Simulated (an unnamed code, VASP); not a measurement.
**TiO2 in VASP and in the unnamed code**

File INCAR:

```
PREC     = Accurate       # precision mode
ENCUT    = 1340           # plane-wave cutoff, eV
EDIFF    = 1E-6           # SCF threshold, eV
ISMEAR   = 0              # smearing method
SIGMA    = 0.05           # smearing width, eV
LREAL    = F              # projectors in reciprocal space
LASPH    = T              # aspherical terms in the spheres
NELM     = 200            # most SCF steps
ALGO     = Normal         # electronic algorithm
ISIF     = 2              # what is computed and relaxed
LWAVE    = F              # write WAVECAR
LCHARG   = F              # write CHGCAR
LMAXMIX  = 4              # l up to which the mixer works
LDAU     = T              # DFT+U
LDAUTYPE = 2            
LDAUL    = 2 -1           # shell
LDAUU    = 4 0            # U, eV
LDAUJ    = 0 0          
LDAUPRINT= 1            
GGA      = PE             # functional
IVDW     = 12             # dispersion correction
NBANDS   = 19             # bands
GGA_COMPAT= F
```

The input KPOINTS:

```
Automatic mesh
0
Gamma
  9 9 9
```

The input POSCAR:

```
TiO2
1.0
    1.5742500000      0.9088936613      4.5427333333
   -1.5742500000      0.9088936613      4.5427333333
    0.0000000000     -1.8177873226      4.5427333333
Ti O
1 2
Direct
    0.0000000000      0.0000000000      0.0000000000
    0.6017580785      0.6017580785      0.6017580785
    0.3982419215      0.3982419215      0.3982419215
```

Input for the unnamed code:

```yaml
crystal:
  lattice:
    - [1.57425, 0.9088936613, 4.5427333333]
    - [-1.57425, 0.9088936613, 4.5427333333]
    - [0.0, -1.8177873226, 4.5427333333]
  atoms:
    - { symbol: Ti, position: [0.0, 0.0, 0.0] }
    - { symbol: O, position: [0.6017580785, 0.6017580785, 0.6017580785] }
    - { symbol: O, position: [0.3982419215, 0.3982419215, 0.3982419215] }
basis:
  ecutwfc: 520.0
kpoints:
  mp_grid: { grid: [9, 9, 9] }
hamiltonian:
  xc: pbe
  pseudopotentials: { kind: paw, paw: { folder: soft_1 } }
  dispersion: d3bj
  hubbard: { sites: [{ species: Ti, l: d, u_eff: 4.0 }] }
scf:
  occupations: { method: gaussian, width: 0.05 }
output:
  forces: true
  stress: true
  eigenvalues: true
```

Alike in both runs: task single point; functional PBE; dispersion D3(BJ); k mesh 9 × 9 × 9; occupations gaussian, width 0.05 eV; no spin polarisation; Hubbard terms Ti d U = 4.0 eV.

|  | VASP | unnamed code |
| --- | --- | --- |
| version | VASP 6.6.1 | unnamed code |
| potentials or method | VASP PAW PBE potentials, release 64 (Ti_sv, O_h) | scalar-relativistic, plane waves, PAW |
| plane-wave cutoff (eV) | 1340 | 520 |
| valence electrons in the cell | 24 | 24 |

|  | VASP | unnamed code | unnamed code less VASP |
| --- | --- | --- | --- |
| gap on the k mesh at the Fermi level (eV) | 2.56 | 2.50 | -0.059 |
| least direct gap on the mesh (eV) | 2.81 | 2.76 | -0.052 |
| pressure (GPa) | -7.1 | -9.7 | -2.61 |
| traceless stress, the component that is largest in VASP (GPa) | 12.72 | 13.26 | +0.545 |
| rms of the force components (eV/Å) | 0.167 | 0.016 | -0.1505 |

The programs project onto different local orbitals, so the same U acts differently, and such runs can settle in different states. Atom by atom the forces differ by 0.151 eV/Å (rms over components).

Run times:

|  | VASP | unnamed code |
| --- | --- | --- |
| wall time | not given | 11 s |
| run on | 1 core | 1 thread |
| processor | AMD EPYC 9R14 (Zen 4) | Arm Neoverse N1 |
| launch command | `mpirun -np 1 vasp_std > vasp.out` | `dft run input.yaml --threads 1 --pin off --max-ram 2048MiB --backend cpu --events-out ev --progress --plain --runs-dir out` |

Each run was timed once on a shared host, so it is rough. A run may also have computed things that aren't shown. The unnamed code was a development build.
